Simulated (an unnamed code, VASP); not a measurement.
# One calculation of Zn, two programs

```xyz
2
Lattice="2.6349 0.0000 0.0000 -1.3175 2.2819 0.0000 0.0000 0.0000 5.0926" Properties=species:S:1:pos:R:3 pbc="T T T"
Zn    0.0000    1.5213    1.2731
Zn    1.3175    0.7606    3.8194
```

Alike in both runs: functional PBE; k mesh 15 × 15 × 8; occupations gaussian, width 0.1 eV; no spin polarisation.

The unnamed code relaxed the structure, and its values are those at the end. VASP's run is a single point on that final structure, the one shown.

```csv
,VASP,unnamed code
version,VASP 6.6.1,unnamed code
potentials or method,"VASP PAW PBE potentials, release 64 (Zn)","scalar-relativistic, plane waves, PAW"
plane-wave cutoff (eV),520,420
valence electrons in the cell,24,24
```

VASP gave:

| Property | Result |
| --- | --- |
| gap on the k mesh at the Fermi level (eV) | none |
| pressure (GPa) | 0.3 |

Question: Estimate the unnamed code's values.

Answer: gap on the k mesh at the Fermi level (eV): none; pressure (GPa): 0.0.

A gap of «none» marks a metal or a gap that the smearing closes.

Time and hardware:

- unnamed code: 8.4 s of wall time on 4 threads of an Arm Neoverse V1, started by `dft run input.yaml --threads 4 --pin off --max-ram 10240MiB --backend cpu --events-out ev --progress --plain --runs-dir out`.

Each time is that of a single run on a host shared with other jobs, which can slow it. The unnamed code's time covers its whole relaxation, of 7 steps. The unnamed code was a development build. These times show the scale of the cost.
